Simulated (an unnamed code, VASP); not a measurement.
**Al2SbP in VASP and in the unnamed code**

File POSCAR:

```
Al2SbP
1.0
    4.0298113217      0.0000000000      0.0000000000
    0.0000000000      4.0298113217      0.0000000000
    0.0000000000      0.0000000000      5.7135552945
P Al Sb
1 2 1
Direct
    0.0000000000      0.0000000000      0.0000000000
    0.0000000000      0.5000000000      0.7775894587
    0.5000000000      0.0000000000      0.2224105413
    0.5000000000      0.5000000000      0.5000000000
```

The input INCAR.step1:

```
SYSTEM = Al2SbP
ALGO = Normal ; EDIFF = 1E-5
ENCUT = 550 ; GGA = PE
GGA_COMPAT = .False. ; ISMEAR = 0
LASPH = .True. ; LCHARG = .False.
LREAL = .False. ; LWAVE = .True.
NBANDS = 21 ; NELM = 120
PREC = Accurate ; SIGMA = 0.01
```

Contents of INCAR.step2:

```
SYSTEM = Al2SbP
ALGO = Normal ; EDIFF = 1E-6
ENCUT = 550 ; GGA_COMPAT = .False.
ISIF = 2 ; ISMEAR = 0
ISTART = 1 ; LASPH = .True.
LCHARG = .False. ; LMIXTAU = .True.
LREAL = .False. ; LWAVE = .False.
METAGGA = R2SCAN ; NBANDS = 21
NELM = 120 ; PREC = Accurate
SIGMA = 0.01
```

Contents of KPOINTS:

```
k-points
0
Gamma
  6 6 4
  0 0 0
```

Input for the unnamed code:

```yaml
crystal:
  lattice:
    - [4.0298113217, 0.0, 0.0]
    - [0.0, 4.0298113217, 0.0]
    - [0.0, 0.0, 5.7135552945]
  atoms:
    - { symbol: P, position: [0.0, 0.0, 0.0] }
    - { symbol: Al, position: [0.0, 0.5, 0.7775894587] }
    - { symbol: Sb, position: [0.5, 0.5, 0.5] }
    - { symbol: Al, position: [0.5, 0.0, 0.2224105413] }
kpoints:
  mp_grid: { grid: [6, 6, 4] }
hamiltonian:
  xc: r2scan
scf:
  occupations: { method: fixed }
  n_extra_bands: 5
output:
  forces: true
  stress: true
  eigenvalues: true
```

Alike in both runs: task single point; functional r2SCAN; k mesh 6 × 6 × 4; no spin polarisation.

|  | VASP | unnamed code |
| --- | --- | --- |
| version | VASP 6.6.1 | unnamed code |
| potentials or method | VASP PAW PBE potentials, release 64 (P, Al, Sb_d_GW) | plane waves, PAW |
| plane-wave cutoff (eV) | 550 | 500 |
| occupations | gaussian, width 0.01 eV | fixed |
| valence electrons in the cell | 26 | 26 |

```csv
,VASP,unnamed code,unnamed code less VASP
gap on the k mesh at the Fermi level (eV),0.85,0.85,0.000
pressure (GPa),4.7,5.0,+0.30
rms of the force components (eV/Å),0.046,0.041,-0.0044
```

VASP's potentials were made for PBE, not for r2SCAN.

Spin-orbit coupling is off throughout.

Run times:

|  | VASP | unnamed code |
| --- | --- | --- |
| wall time | not given | 5.7 s |
| run on | 1 core | 2 threads |
| processor | Intel Xeon 6975P-C (Granite Rapids) | Arm Neoverse V2 |
| launch command | `mpirun -np 1 vasp_std > vasp.out` | `dft run input.yaml --threads 2 --pin off --max-ram 2764MiB --backend cpu --events-out ev --progress --plain --runs-dir out` |

Each run was timed once on a host shared with other jobs, which can slow it. A time includes anything else that the run computed. The unnamed code was a development build.
